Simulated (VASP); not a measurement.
# Ti3Zn (Pm-3m) in VASP: single point with LDA

Aim: the single point of Ti3Zn with LDA.

Program: VASP 6.6.1. These are calculated values, not measurements. Logs are shortened: lines on timing, memory, paths and dates and some standing lists are left out, and cuts for length are marked.

**1. The cell of the first run**

It takes space group Pm-3m (No. 221, cubic). The conventional cell has a = 4.004 Å, b = 4.004 Å, c = 4.004 Å, α = 90.00°, β = 90.00°, γ = 90.00°. Ti (site symmetry 4/mmm) has 8 Ti at 2.83 Å and 4 Zn at 2.83 Å within 3.7 Å. Zn (site symmetry m-3m) has 12 Ti at 2.83 Å within 3.7 Å.

**2. Single point, LDA**

File INCAR:

```
ALGO = Normal
EDIFF = 1E-6
ENCUT = 500
GGA = CA
GGA_COMPAT = False
ISIF = 2
ISMEAR = 0
LASPH = True
LCHARG = False
LREAL = False
LWAVE = False
NBANDS = 32
NELM = 120
PREC = Accurate
SIGMA = 0.1
```

File KPOINTS:

```
k-points
0
Gamma
  4 4 4
```

File POSCAR:

```
Ti3Zn
1.0
    4.0037519100      0.0000000000      0.0000000000
    0.0000000000      4.0037519100      0.0000000000
    0.0000000000      0.0000000000      4.0037519100
Ti Zn
3 1
Direct
    0.0000000000      0.5000000000      0.5000000000
    0.5000000000      0.0000000000      0.5000000000
    0.5000000000      0.5000000000      0.0000000000
    0.0000000000      0.0000000000      0.0000000000
```

Potentials or basis: VASP PAW LDA potentials, release 64 (Ti_sv, Zn).

The run is started by

```sh
> cat potpaw_LDA.64/Ti_sv/POTCAR potpaw_LDA.64/Zn/POTCAR > POTCAR
> mpirun -np 1 vasp_std > vasp.out
```

OUTCAR:

```text
EDIFF = 1E-6
   ENCUT = 500
   GGA = CA
   ISIF = 2
   ISMEAR = 0
   LASPH = True
   LREAL = False
   NELM = 120
   PREC = Accurate

 ion  position               nearest neighbor table
   1  0.000  0.500  0.500-   2 2.83   3 2.83   4 2.83   3 2.83   4 2.83   2 2.83   4 2.83   4 2.83
                             2 2.83   3 2.83   3 2.83   2 2.83
   2  0.500  0.000  0.500-   1 2.83   3 2.83   4 2.83   3 2.83   4 2.83   1 2.83   3 2.83   3 2.83
                             1 2.83   4 2.83   4 2.83   1 2.83
   3  0.500  0.500  0.000-   1 2.83   2 2.83   4 2.83   1 2.83   2 2.83   2 2.83   4 2.83   2 2.83
                             1 2.83   4 2.83   1 2.83   4 2.83
   4  0.000  0.000  0.000-   1 2.83   2 2.83   3 2.83   1 2.83   2 2.83   1 2.83   3 2.83   1 2.83
                             2 2.83   3 2.83   2 2.83   3 2.83

  LATTYP: Found a simple cubic cell.
 ALAT       =     4.0037519100

  Lattice vectors:

 A1 = (   4.0037519100,   0.0000000000,   0.0000000000)
 A2 = (   0.0000000000,   4.0037519100,   0.0000000000)
 A3 = (   0.0000000000,   0.0000000000,   4.0037519100)

Analysis of symmetry for initial positions (statically):
=====================================================================
 Subroutine PRICEL returns:
 Original cell was already a primitive cell.

 Routine SETGRP: Setting up the symmetry group for a
 simple cubic supercell.

 Subroutine GETGRP returns: Found 48 space group operations
 (whereof 48 operations were pure point group operations)
 out of a pool of 48 trial point group operations.

The static configuration has the point symmetry O_h .

Analysis of symmetry for dynamics (positions and initial velocities):
=====================================================================
 Subroutine PRICEL returns:
 Original cell was already a primitive cell.

 Routine SETGRP: Setting up the symmetry group for a
 simple cubic supercell.

 Subroutine GETGRP returns: Found 48 space group operations
 (whereof 48 operations were pure point group operations)
 out of a pool of 48 trial point group operations.

The dynamic configuration has the point symmetry O_h .

 Subroutine INISYM returns: Found 48 space group operations
 (whereof 48 operations are pure point group operations),
 and found     1 'primitive' translations

----------------------------------------------------------------------------------------

                                     Primitive cell

  volume of cell :      64.1803

  direct lattice vectors                    reciprocal lattice vectors
     4.003751910  0.000000000  0.000000000     0.249765725  0.000000000  0.000000000
     0.000000000  4.003751910  0.000000000     0.000000000  0.249765725  0.000000000
     0.000000000  0.000000000  4.003751910     0.000000000  0.000000000  0.249765725

  length of vectors
     4.003751910  4.003751910  4.003751910     0.249765725  0.249765725  0.249765725

  position of ions in fractional coordinates (direct lattice)
     0.000000000  0.500000000  0.500000000
     0.500000000  0.000000000  0.500000000
     0.500000000  0.500000000  0.000000000
     0.000000000  0.000000000  0.000000000

  ion indices of the primitive-cell ions
   primitive index   ion index
                 1           1
                 2           2
                 3           3
                 4           4

----------------------------------------------------------------------------------------

 KPOINTS: k-points

Automatic generation of k-mesh.
 Grid dimensions read from file:
 generate k-points for:    4    4    4

 Generating k-lattice:

  Cartesian coordinates                     Fractional coordinates (reciprocal lattice)
     0.062441431  0.000000000  0.000000000     0.250000000  0.000000000  0.000000000
     0.000000000  0.062441431  0.000000000     0.000000000  0.250000000  0.000000000
     0.000000000  0.000000000  0.062441431     0.000000000  0.000000000  0.250000000

  Length of vectors
     0.062441431  0.062441431  0.062441431

  Shift w.r.t. Gamma in fractional coordinates (k-lattice)
     0.000000000  0.000000000  0.000000000

 Subroutine IBZKPT returns following result:
 ===========================================

 Found     10 irreducible k-points:

 Following reciprocal coordinates:
            Coordinates               Weight
  0.000000  0.000000  0.000000      1.000000
  0.250000  0.000000  0.000000      6.000000
  0.500000  0.000000  0.000000      3.000000
  0.250000  0.250000  0.000000     12.000000
  0.500000  0.250000  0.000000     12.000000
  0.500000  0.500000  0.000000      3.000000
  0.250000  0.250000  0.250000      8.000000
  0.500000  0.250000  0.250000     12.000000
  0.500000  0.500000  0.250000      6.000000
  0.500000  0.500000  0.500000      1.000000
   k-points           NKPTS =     10   k-points in BZ     NKDIM =     10   number of bands    NBANDS=     32
   number of dos      NEDOS =    301   number of ions     NIONS =      4
   total plane-waves  NPLWV =  27000
   dimension x,y,z NGX =    30 NGY =   30 NGZ =   30
   dimension x,y,z NGXF=    60 NGYF=   60 NGZF=   60
   ions per type =               3   1
   NGX,Y,Z   is equivalent  to a cutoff of  12.46, 12.46, 12.46 a.u.
   NGXF,Y,Z  is equivalent  to a cutoff of  24.91, 24.91, 24.91 a.u.
 SYSTEM =  unknown system
   PREC   = accura    normal or accurate (medium, high low for compatibility)
   ISTART =      0    job   : 0-new  1-cont  2-samecut
   ICHARG =      2    charge: 1-file 2-atom 10-const
   ISPIN  =      1    spin polarized calculation?
   LNONCOLLINEAR =      F non collinear calculations
   LSORBIT =      F    spin-orbit coupling
   LASPH  =      T    aspherical Exc in radial PAW
   ENCUT  =  500.0 eV  36.75 Ry    6.06 a.u.   7.30  7.30  7.30*2*pi/ulx,y,z
   NELM   =    120;   NELMIN=  2; NELMDL= -5     # of ELM steps
   EDIFF  = 0.1E-05   stopping-criterion for ELM
   LREAL  =      F    real-space projection
   EDIFFG = 0.1E-04   stopping-criterion for IOM
   NSW    =      0    number of steps for IOM
   IBRION =     -1    ionic relax: 0-MD 1-quasi-New 2-CG
   NFREE  =      0    steps in history (QN), initial steepest desc. (CG)
   ISIF   =      2    stress and relaxation
   ISYM   =      2    0-nonsym 1-usesym 2-fastsym
   POTIM  = 0.5000    time-step for ionic-motion
   TEBEG  =    0.0;   TEEND  =   0.0 temperature during run
   PSTRESS=    0.0 pullay stress
   NELECT =      48.0000    total number of electrons
   NUPDOWN=      -1.0000    fix difference up-down
   EMIN   =  10.00;   EMAX   =-10.00  energy-range for DOS
   EFERMI =   0.00;   METHOD = LEGACY
   ISMEAR =     0;   SIGMA  =   0.10  broadening in eV -4-tet -1-fermi 0-gaus
   EFERMI_NEDOS =   21; number of points for ismear=-14 and -15
   IALGO  =     38    algorithm
   IMIX   =      4    mixing-type and parameters
     AMIX     =   0.40;   BMIX     =  1.00
     AMIX_MAG =   1.60;   BMIX_MAG =  1.00
  volume/ion in A,a.u.               =      16.05       108.28
  Fermi-wavevector in a.u.,A,eV,Ry     =   1.486009  2.808150 30.044691  2.208223
  Thomas-Fermi vector in A             =   2.599349
   LORBIT       =      0    0 simple, 1 ext, 2 COOP (PROOUT), +10 PAW based schemes
   GGA     = CA    functional components
   LHFCALC =     F    Hartree Fock is set to
   AEXX    =    0.0000 exact exchange contribution
   IVDW    =     0    specifies the selected vdW correction
   LEPSILON=     F    determine dielectric tensor
   LRPA    =     F    only Hartree local field effects (RPA)
 non-spin polarized calculation
 Gauss-broadening in eV      SIGMA  =   0.10
  energy-cutoff  :      500.00
  volume of cell :       64.18
 maximum number of plane-waves:      1654
 NGX is ok and might be reduce to    30

 number of electron      48.0000030 magnetization

 Free energy of the ion-electron system (eV)
  ---------------------------------------------------
  ext. energy  EPLUGINS =         0.00000000
  ---------------------------------------------------
  free energy    TOTEN  =       -27.98899299 eV

  energy without entropy =      -27.95880618  energy(sigma->0) =      -27.97389959

 E-fermi :   7.1095     XC(G=0): -12.0429

 val. band max:        7.0895545820   @ k =   0.2500   0.2500   0.2500
 cond. band min:       7.1399963084   @ k =   0.5000   0.2500   0.0000
 fundamental gap:      0.0504417264
 Fermi energy:         7.1094527609

 k-point     1 :       0.0000    0.0000    0.0000
  band No.  band energies     occupation
      1     -48.8409      2.00000
      2     -48.6660      2.00000
      3     -48.6660      2.00000
      4     -25.6838      2.00000
      5     -25.6838      2.00000
      6     -25.6838      2.00000
[... 24 lines left out ...]
     31      10.2544      0.00000
     32      10.2544      0.00000

 k-point     2 :       0.2500    0.0000    0.0000
  band No.  band energies     occupation
      1     -48.8185      2.00000
      2     -48.6883      2.00000
      3     -48.6657      2.00000
      4     -25.6366      2.00000
      5     -25.6366      2.00000
      6     -25.6132      2.00000
[... 24 lines left out ...]
     31       9.7112      0.00000
     32      10.1635      0.00000

 k-point     3 :       0.5000    0.0000    0.0000
  band No.  band energies     occupation
      1     -48.7825      2.00000
      2     -48.7243      2.00000
      3     -48.6654      2.00000
      4     -25.5698      2.00000
      5     -25.5698      2.00000
      6     -25.4875      2.00000
[... 24 lines left out ...]
     31       9.1707      0.00000
     32       9.3734      0.00000

 k-point     4 :       0.2500    0.2500    0.0000
  band No.  band energies     occupation
      1     -48.7987      2.00000
      2     -48.6949      2.00000
      3     -48.6784      2.00000
      4     -25.6648      2.00000
      5     -25.5876      2.00000
      6     -25.5185      2.00000
[... 164 lines left out ...]
     31       9.5960      0.00000
     32       9.6008      0.00000

 k-point     9 :       0.5000    0.5000    0.2500
  band No.  band energies     occupation
      1     -48.7232      2.00000
      2     -48.7231      2.00000
      3     -48.7231      2.00000
      4     -25.7247      2.00000
      5     -25.6845      2.00000
      6     -25.6062      2.00000
[... 24 lines left out ...]
     31       9.4458      0.00000
     32       9.7223      0.00000

 k-point    10 :       0.5000    0.5000    0.5000
  band No.  band energies     occupation
      1     -48.7228      2.00000
      2     -48.7228      2.00000
      3     -48.7228      2.00000
      4     -25.8210      2.00000
      5     -25.6827      2.00000
      6     -25.6827      2.00000
[... 24 lines left out ...]
     31       9.0957      0.00000
     32       9.6403      0.00000

------------------------ aborting loop because EDIFF is reached ----------------------------------------

  FORCE on cell =-STRESS in cart. coord.  units (eV):
  Direction    XX          YY          ZZ          XY          YZ          ZX
  --------------------------------------------------------------------------------------
  -------------------------------------------------------------------------------------
  Total       -3.0685648     -3.0685648     -3.0685648     -0.0000000      0.0000000     -0.0000000
  in kB      -76.6027565    -76.6027565    -76.6027565     -0.0000000      0.0000000     -0.0000000
  external PRESSURE =     -76.6027565 kB  Pullay stress =       0.0000000 kB

 VOLUME and BASIS-vectors are now :
 -----------------------------------------------------------------------------
  energy-cutoff  :      500.00
  volume of cell :       64.18
      direct lattice vectors                 reciprocal lattice vectors
     4.003751910  0.000000000  0.000000000     0.249765725  0.000000000  0.000000000
     0.000000000  4.003751910  0.000000000     0.000000000  0.249765725  0.000000000
     0.000000000  0.000000000  4.003751910     0.000000000  0.000000000  0.249765725

 POSITION                                       TOTAL-FORCE (eV/Angst)
 -----------------------------------------------------------------------------------
      0.00000      2.00188      2.00188         0.000000      0.000000      0.000000
      2.00188      0.00000      2.00188         0.000000      0.000000      0.000000
      2.00188      2.00188      0.00000         0.000000      0.000000      0.000000
      0.00000      0.00000      0.00000         0.000000      0.000000      0.000000
 -----------------------------------------------------------------------------------
    total drift:                                0.000000      0.000000     -0.000000

  FREE ENERGIE OF THE ION-ELECTRON SYSTEM (eV)
  ---------------------------------------------------
  free  energy   TOTEN  =       -27.9889929941 eV

  energy  without entropy=      -27.9588061765  energy(sigma->0) =      -27.97389959
```

Run time: 16 s. Hardware: 1 thread of Intel Xeon (Emerald Rapids), shared host; peak memory 0.15 GiB.

Results:

* Free energy: -27.9890 eV
* Pressure: -7.7 GPa
* Band gap on the k mesh: zero (bands 24 and 25 overlap by 0.32 eV)

Caveat: the k points lie up to 0.39 Å⁻¹ apart.

The gap in the log of VASP goes by the Fermi energy; the results here count the filled bands.